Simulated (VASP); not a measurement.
# Mg (P6_3/mmc) in VASP: further runs

Mg is run at these levels: PBEsol; tasks: single point.

Program: VASP 6.6.1. These are calculated values, not measurements. Logs are shortened: lines on timing, memory, paths and dates and some standing lists are left out, and cuts for length are marked.

## Step 1: The cell of the first run

Symmetry: P6_3/mmc, No. 194, hexagonal system. The conventional cell has a = 3.177 Å, b = 3.177 Å, c = 5.210 Å, α = 90.00°, β = 90.00°, γ = 120.00°. Within 4.2 Å of Mg (site symmetry -6m2) lie 12 Mg at 3.18 to 3.19 Å.

## Step 2: Single point, PBEsol (equal xx and yy strain of -1 %)

INCAR reads:

```
SYSTEM = Mg
PREC = Accurate ; ENCUT = 600
EDIFF = 1E-6 ; ISMEAR = -1
SIGMA = 0.08 ; LREAL = .FALSE.
LASPH = .TRUE. ; NELM = 120
ALGO = Normal ; ISIF = 2
LWAVE = .FALSE. ; LCHARG = .FALSE.
GGA = PS ; NBANDS = 9
GGA_COMPAT = .FALSE.
```

KPOINTS reads:

```
Automatic mesh
0
G
  12 12 7
  0 0 0
```

POSCAR reads:

```
Mg
1.0
    3.1771788172      0.0000000000      0.0000000000
   -1.5885894085      2.7515175680      0.0000000000
    0.0000000000      0.0000000000      5.2103300000
Mg
2
Direct
    0.3333333333      0.6666666667      0.2500000000
    0.6666666667      0.3333333333      0.7500000000
```

Potentials or basis: VASP PAW PBE potentials, release 64 (Mg).

Run with:

```sh
$ cat potpaw_PBE.64/Mg/POTCAR > POTCAR
$ mpirun -np 1 vasp_std > vasp.out
```

OUTCAR:

```text
SYSTEM = Mg
   PREC = Accurate
   ENCUT = 600
   EDIFF = 1E-6
   ISMEAR = -1
   LREAL = .FALSE.
   LASPH = .TRUE.
   NELM = 120
   ISIF = 2
   GGA = PS

 ion  position               nearest neighbor table
   1  0.333  0.667  0.250-   2 3.19   2 3.19   2 3.19   2 3.19   2 3.19   2 3.19
   2  0.667  0.333  0.750-   1 3.19   1 3.19   1 3.19   1 3.19   1 3.19   1 3.19

  LATTYP: Found a hexagonal cell.
 ALAT       =     3.1771788172
 C/A-ratio  =     1.6399234352

  Lattice vectors:

 A1 = (   3.1771788172,   0.0000000000,   0.0000000000)
 A2 = (  -1.5885894085,   2.7515175680,   0.0000000000)
 A3 = (   0.0000000000,   0.0000000000,   5.2103300000)

Analysis of symmetry for initial positions (statically):
=====================================================================
 Subroutine PRICEL returns:
 Original cell was already a primitive cell.

 Routine SETGRP: Setting up the symmetry group for a
 hexagonal supercell.

 Subroutine GETGRP returns: Found 24 space group operations
 (whereof 12 operations were pure point group operations)
 out of a pool of 24 trial point group operations.

The static configuration has the point symmetry D_3d.
 The point group associated with its full space group is D_6h.

Analysis of symmetry for dynamics (positions and initial velocities):
=====================================================================
 Subroutine PRICEL returns:
 Original cell was already a primitive cell.

 Routine SETGRP: Setting up the symmetry group for a
 hexagonal supercell.

 Subroutine GETGRP returns: Found 24 space group operations
 (whereof 12 operations were pure point group operations)
 out of a pool of 24 trial point group operations.

The dynamic configuration has the point symmetry D_3d.
 The point group associated with its full space group is D_6h.

 Subroutine INISYM returns: Found 24 space group operations
 (whereof 12 operations are pure point group operations),
 and found     1 'primitive' translations

----------------------------------------------------------------------------------------

                                     Primitive cell

  volume of cell :      45.5490

  direct lattice vectors                    reciprocal lattice vectors
     3.177178817  0.000000000  0.000000000     0.314744639  0.181717902  0.000000000
    -1.588589409  2.751517568  0.000000000     0.000000000  0.363435804  0.000000000
     0.000000000  0.000000000  5.210330000     0.000000000  0.000000000  0.191926423

  length of vectors
     3.177178817  3.177178817  5.210330000     0.363435804  0.363435804  0.191926423

  position of ions in fractional coordinates (direct lattice)
     0.333333333  0.666666667  0.250000000
     0.666666667  0.333333333  0.750000000

  ion indices of the primitive-cell ions
   primitive index   ion index
                 1           1
                 2           2

----------------------------------------------------------------------------------------

 KPOINTS: Automatic mesh

Automatic generation of k-mesh.
 Grid dimensions read from file:
 generate k-points for:   12   12    7

 Generating k-lattice:

  Cartesian coordinates                     Fractional coordinates (reciprocal lattice)
     0.026228720  0.015143159  0.000000000     0.083333333 -0.000000000  0.000000000
     0.000000000  0.030286317  0.000000000     0.000000000  0.083333333  0.000000000
     0.000000000  0.000000000  0.027418060     0.000000000  0.000000000  0.142857143

  Length of vectors
     0.030286317  0.030286317  0.027418060

  Shift w.r.t. Gamma in fractional coordinates (k-lattice)
     0.000000000  0.000000000  0.000000000

 Subroutine IBZKPT returns following result:
 ===========================================

 Found     76 irreducible k-points:

 Following reciprocal coordinates:
            Coordinates               Weight
  0.000000  0.000000  0.000000      1.000000
  0.083333 -0.000000  0.000000      6.000000
  0.166667 -0.000000  0.000000      6.000000
  0.250000 -0.000000  0.000000      6.000000
  0.333333 -0.000000  0.000000      6.000000
  0.416667  0.000000  0.000000      6.000000
[... 16 lines left out ...]
  0.250000 -0.000000  0.142857     12.000000
  0.333333 -0.000000  0.142857     12.000000
 [... further k-points ...]
   k-points           NKPTS =     76   k-points in BZ     NKDIM =     76   number of bands    NBANDS=      9
   number of dos      NEDOS =    301   number of ions     NIONS =      2
   total plane-waves  NPLWV =  32928
   dimension x,y,z NGX =    28 NGY =   28 NGZ =   42
   dimension x,y,z NGXF=    56 NGYF=   56 NGZF=   84
   ions per type =               2
   NGX,Y,Z   is equivalent  to a cutoff of  14.65, 14.65, 13.40 a.u.
   NGXF,Y,Z  is equivalent  to a cutoff of  29.30, 29.30, 26.80 a.u.
 SYSTEM =  Mg
   PREC   = accura    normal or accurate (medium, high low for compatibility)
   ISTART =      0    job   : 0-new  1-cont  2-samecut
   ICHARG =      2    charge: 1-file 2-atom 10-const
   ISPIN  =      1    spin polarized calculation?
   LNONCOLLINEAR =      F non collinear calculations
   LSORBIT =      F    spin-orbit coupling
   LASPH  =      T    aspherical Exc in radial PAW
   ENCUT  =  600.0 eV  44.10 Ry    6.64 a.u.   6.35  6.35 10.41*2*pi/ulx,y,z
   NELM   =    120;   NELMIN=  2; NELMDL= -5     # of ELM steps
   EDIFF  = 0.1E-05   stopping-criterion for ELM
   LREAL  =      F    real-space projection
   EDIFFG = 0.1E-04   stopping-criterion for IOM
   NSW    =      0    number of steps for IOM
   IBRION =     -1    ionic relax: 0-MD 1-quasi-New 2-CG
   NFREE  =      0    steps in history (QN), initial steepest desc. (CG)
   ISIF   =      2    stress and relaxation
   ISYM   =      2    0-nonsym 1-usesym 2-fastsym
   POTIM  = 0.5000    time-step for ionic-motion
   TEBEG  =    0.0;   TEEND  =   0.0 temperature during run
   PSTRESS=    0.0 pullay stress
   NELECT =       4.0000    total number of electrons
   NUPDOWN=      -1.0000    fix difference up-down
   EMIN   =  10.00;   EMAX   =-10.00  energy-range for DOS
   EFERMI =   0.00;   METHOD = LEGACY
   ISMEAR =    -1;   SIGMA  =   0.08  broadening in eV -4-tet -1-fermi 0-gaus
   EFERMI_NEDOS =   21; number of points for ismear=-14 and -15
   IALGO  =     38    algorithm
   IMIX   =      4    mixing-type and parameters
     AMIX     =   0.40;   BMIX     =  1.00
     AMIX_MAG =   1.60;   BMIX_MAG =  1.00
  volume/ion in A,a.u.               =      22.77       153.69
  Fermi-wavevector in a.u.,A,eV,Ry     =   0.727671  1.375099  7.204355  0.529505
  Thomas-Fermi vector in A             =   1.818953
   LORBIT       =      0    0 simple, 1 ext, 2 COOP (PROOUT), +10 PAW based schemes
   GGA     = PS    functional components
   LHFCALC =     F    Hartree Fock is set to
   AEXX    =    0.0000 exact exchange contribution
   IVDW    =     0    specifies the selected vdW correction
   LEPSILON=     F    determine dielectric tensor
   LRPA    =     F    only Hartree local field effects (RPA)
 non-spin polarized calculation
  energy-cutoff  :      600.00
  volume of cell :       45.55
 maximum number of plane-waves:      1541
 NGX is ok and might be reduce to    28

 number of electron       4.0000000 magnetization

 Free energy of the ion-electron system (eV)
  ---------------------------------------------------
  ext. energy  EPLUGINS =         0.00000000
  ---------------------------------------------------
  free energy    TOTEN  =        -3.45363426 eV

  energy without entropy =       -3.43555901  energy(sigma->0) =       -3.44459663

 E-fermi :   2.6005     XC(G=0):  -8.5588

 val. band max:        2.5668611460   @ k =   0.3333   0.1667   0.1429
 cond. band min:       2.7157884373   @ k =   0.0000   0.0000   0.1429
 fundamental gap:      0.1489272913
 Fermi energy:         2.6005031667

 k-point     1 :       0.0000    0.0000    0.0000
  band No.  band energies     occupation
      1      -4.3300      2.00000
      2       0.8832      2.00000
      3       1.3027      2.00000
      4      13.7115      0.00000
      5      13.7115      0.00000
      6      13.8697      0.00000
      7      13.8697      0.00000
      8      14.4317      0.00000
      9      16.2531      0.00000

 k-point     2 :       0.0833   -0.0000    0.0000
  band No.  band energies     occupation
      1      -4.1917      2.00000
      2       1.0096      2.00000
      3       1.4372      2.00000
      4      11.4272      0.00000
      5      12.5238      0.00000
      6      13.3080      0.00000
      7      15.2334      0.00000
      8      15.2499      0.00000
      9      16.0965      0.00000

 k-point     3 :       0.1667   -0.0000    0.0000
  band No.  band energies     occupation
      1      -3.7779      2.00000
      2       1.3890      2.00000
      3       1.8356      1.99986
      4       8.8803      0.00000
      5      11.4859      0.00000
      6      12.0654      0.00000
      7      13.5835      0.00000
      8      14.4316      0.00000
      9      16.0630      0.00000

 k-point     4 :       0.2500   -0.0000    0.0000
  band No.  band energies     occupation
      1      -3.0923      2.00000
      2       2.0219      1.99856
      3       2.4747      1.65622
      4       6.5226      0.00000
      5      10.6791      0.00000
      6      10.7089      0.00000
      7      11.1993      0.00000
      8      12.9144      0.00000
      9      15.1308      0.00000
[... 205 lines left out ...]
 k-point    22 :       0.1667   -0.0000    0.1429
  band No.  band energies     occupation
      1      -3.6652      2.00000
      2       0.1938      2.00000
      3       3.2234      0.00083
      4       8.9773      0.00000
      5      11.5802      0.00000
      6      11.8751      0.00000
      7      12.8552      0.00000
      8      14.3291      0.00000
      9      14.8778      0.00000

 k-point    23 :       0.2500   -0.0000    0.1429
  band No.  band energies     occupation
      1      -2.9804      2.00000
      2       0.8463      2.00000
      3       3.8282      0.00000
      4       6.6373      0.00000
      5       9.9263      0.00000
      6      10.7737      0.00000
      7      11.5787      0.00000
      8      13.4440      0.00000
      9      14.1028      0.00000

 k-point    24 :       0.3333   -0.0000    0.1429
  band No.  band energies     occupation
      1      -2.0302      2.00000
      2       1.7381      1.99996
      3       4.0947      0.00000
      4       5.1048      0.00000
      5       7.9142      0.00000
      6      10.1985      0.00000
      7      10.2734      0.00000
      8      12.1160      0.00000
      9      13.5181      0.00000

 [... further k-points ...]

------------------------ aborting loop because EDIFF is reached ----------------------------------------

  FORCE on cell =-STRESS in cart. coord.  units (eV):
  Direction    XX          YY          ZZ          XY          YZ          ZX
  --------------------------------------------------------------------------------------
  -------------------------------------------------------------------------------------
  Total        0.0015524      0.0015524     -0.4087326      0.0000000     -0.0000000      0.0000000
  in kB        0.0546063      0.0546063    -14.3770781      0.0000000     -0.0000000      0.0000000
  external PRESSURE =      -4.7559552 kB  Pullay stress =       0.0000000 kB

 VOLUME and BASIS-vectors are now :
 -----------------------------------------------------------------------------
  energy-cutoff  :      600.00
  volume of cell :       45.55
      direct lattice vectors                 reciprocal lattice vectors
     3.177178817  0.000000000  0.000000000     0.314744639  0.181717902  0.000000000
    -1.588589409  2.751517568  0.000000000     0.000000000  0.363435804  0.000000000
     0.000000000  0.000000000  5.210330000     0.000000000  0.000000000  0.191926423

 POSITION                                       TOTAL-FORCE (eV/Angst)
 -----------------------------------------------------------------------------------
     -0.00000      1.83435      1.30258        -0.000000     -0.000000      0.000000
      1.58859      0.91717      3.90775         0.000000      0.000000      0.000000
 -----------------------------------------------------------------------------------
    total drift:                                0.000000     -0.000000      0.000000

  FREE ENERGIE OF THE ION-ELECTRON SYSTEM (eV)
  ---------------------------------------------------
  free  energy   TOTEN  =        -3.4536342639 eV

  energy  without entropy=       -3.4355590057  energy(sigma->0) =       -3.44459663
```

It took 24 s on 1 thread of Intel Xeon (Emerald Rapids), shared host; peak memory 0.19 GiB.

Results:

| Quantity | Value |
| --- | --- |
| Free energy | -3.4536 eV |
| Pressure | -0.5 GPa |
| Band gap on the k mesh | zero (bands 2 and 3 overlap by 2.35 eV) |

Stress tensor (GPa, compression positive):
```
 0.01  0.00  0.00
 0.00  0.01  0.00
 0.00  0.00 -1.44
```

Caveat: the cell differs from its parent crystal (equal xx and yy strain of -1 %); the PAW data sets were made with another functional, which shifts forces and pressure a little.

## Step 3: Single point, PBEsol (equal xx and yy strain of -3 %)

INCAR reads:

```
SYSTEM = Mg
  PREC = Accurate
  ENCUT = 600
  EDIFF = 1E-6
  ISMEAR = -1
  SIGMA = 0.08
  LREAL = .FALSE.
  LASPH = .TRUE.
  NELM = 120
  ALGO = Normal
  ISIF = 2
  LWAVE = .FALSE.
  LCHARG = .TRUE.
  GGA = PS
  LELF = .TRUE.
  LVHAR = .TRUE.
  NBANDS = 9
  GGA_COMPAT = .FALSE.
```

KPOINTS is that of step 2.

POSCAR reads:

```
Mg
1.0
    3.1129933865      0.0000000000      0.0000000000
   -1.5564966932      2.6959313546      0.0000000000
    0.0000000000      0.0000000000      5.2103300000
Mg
2
Direct
    0.3333333333      0.6666666667      0.2500000000
    0.6666666667      0.3333333333      0.7500000000
```

Potentials or basis: VASP PAW PBE potentials, release 64 (Mg).

Run with:

```sh
$ cat potpaw_PBE.64/Mg/POTCAR > POTCAR
$ mpirun -np 1 vasp_std > vasp.out
```

It took 50 s on 1 thread of Intel Xeon 8481C, shared host; peak memory 0.19 GiB.

The run converged. Its results:

| Quantity | Value |
| --- | --- |
| Free energy | -3.4419 eV |
| Pressure | 1.2 GPa |
| Band gap on the k mesh | zero (bands 2 and 3 overlap by 2.59 eV) |

Stress tensor (GPa, compression positive):
```
 2.12  0.00  0.00
 0.00  2.12  0.00
 0.00  0.00 -0.70
```

Levels at points of the mesh, in eV from the Fermi level:
```csv
k point,band 1,band 2,band 3,band 4,band 5,band 6
"(0.00, 0.00, 0.00)",-7.12,-1.91,-1.50,11.56,11.56,11.85
"(0.50, 0.00, 0.00)",-2.13,-2.04,2.71,2.99,3.23,3.72
```

Caveat: the cell differs from its parent crystal (equal xx and yy strain of -3 %); the PAW data sets were made with another functional, which shifts forces and pressure a little.

## Step 4: Single point, PBEsol (zz strain of -1 %)

INCAR reads:

```
SYSTEM = Mg
ALGO     = Normal         ! electronic algorithm
EDIFF    = 1E-6           ! SCF threshold, eV
ENCUT    = 600            ! plane-wave cutoff, eV
GGA      = PS             ! functional
GGA_COMPAT= .FALSE.      
ISIF     = 2              ! what is computed and relaxed
ISMEAR   = -1             ! smearing method
LASPH    = .TRUE.         ! aspherical terms in the spheres
LCHARG   = .FALSE.        ! write CHGCAR
LREAL    = .FALSE.        ! projectors in reciprocal space
LWAVE    = .FALSE.        ! write WAVECAR
NBANDS   = 9              ! bands
NELM     = 120            ! most SCF steps
PREC     = Accurate       ! precision mode
SIGMA    = 0.08           ! smearing width, eV
```

KPOINTS reads:

```
k-points
0
G
  12 12 7
  0 0 0
```

POSCAR reads:

```
Mg
1.0
    3.2092715325      0.0000000000      0.0000000000
   -1.6046357662      2.7793106748      0.0000000000
    0.0000000000      0.0000000000      5.1582267000
Mg
2
Direct
    0.3333333333      0.6666666667      0.2500000000
    0.6666666667      0.3333333333      0.7500000000
```

Run with:

```sh
$ cat potpaw_PBE.64/Mg/POTCAR > POTCAR
$ mpirun -np 1 vasp_std > vasp.out
```

Run time: 20 s. Hardware: 1 thread of Intel Xeon 8481C, shared host; peak memory 0.19 GiB.

The run converged. Its results:

| Quantity | Value |
| --- | --- |
| Free energy | -3.4548 eV |
| Pressure | -0.8 GPa |
| Band gap on the k mesh | zero (bands 2 and 3 overlap by 2.12 eV) |

Stress tensor (GPa, compression positive):
```
-0.77  0.00  0.00
 0.00 -0.77  0.00
 0.00  0.00 -0.97
```

Levels at points of the mesh, in eV from the Fermi level:
| k point | band 1 | band 2 | band 3 | band 4 | band 5 | band 6 | band 7 |
| --- | --- | --- | --- | --- | --- | --- | --- |
| (0.00, 0.00, 0.00) | -6.87 | -1.58 | -1.10 | 10.86 | 10.86 | 10.94 | 10.94 |
| (0.50, 0.00, 0.00) | -2.12 | -2.11 | 2.72 | 3.08 | 3.39 | 3.78 | 6.81 |

Caveat: the cell differs from its parent crystal (zz strain of -1 %); the PAW data sets were made with another functional, which shifts forces and pressure a little.

## Step 5: Overview

| cell | gap on the mesh (eV) | pressure (GPa) |
| --- | --- | --- |
| a = 3.177, b = 3.177, c = 5.210 Å, angles 90.0, 90.0, 120.0°, 2 atoms | none | -0.5 |
| a = 3.113, b = 3.113, c = 5.210 Å, angles 90.0, 90.0, 120.0°, 2 atoms | none | 1.2 |
| a = 3.209, b = 3.209, c = 5.158 Å, angles 90.0, 90.0, 120.0°, 2 atoms | none | -0.8 |

Alike in all rows: task single point; level PBEsol; potentials or basis VASP PAW PBE potentials, release 64 (Mg); no spin polarisation; k mesh 12 × 12 × 7; cutoff (eV) 600; smearing fermi-dirac 0.08 eV.

Caveats: the PAW data sets were made with another functional, which shifts forces and pressure a little.

Total energies depend on the potentials used, so only differences within one code and one set of settings carry meaning.

The gap in the log of VASP goes by the Fermi energy; the results here count the filled bands.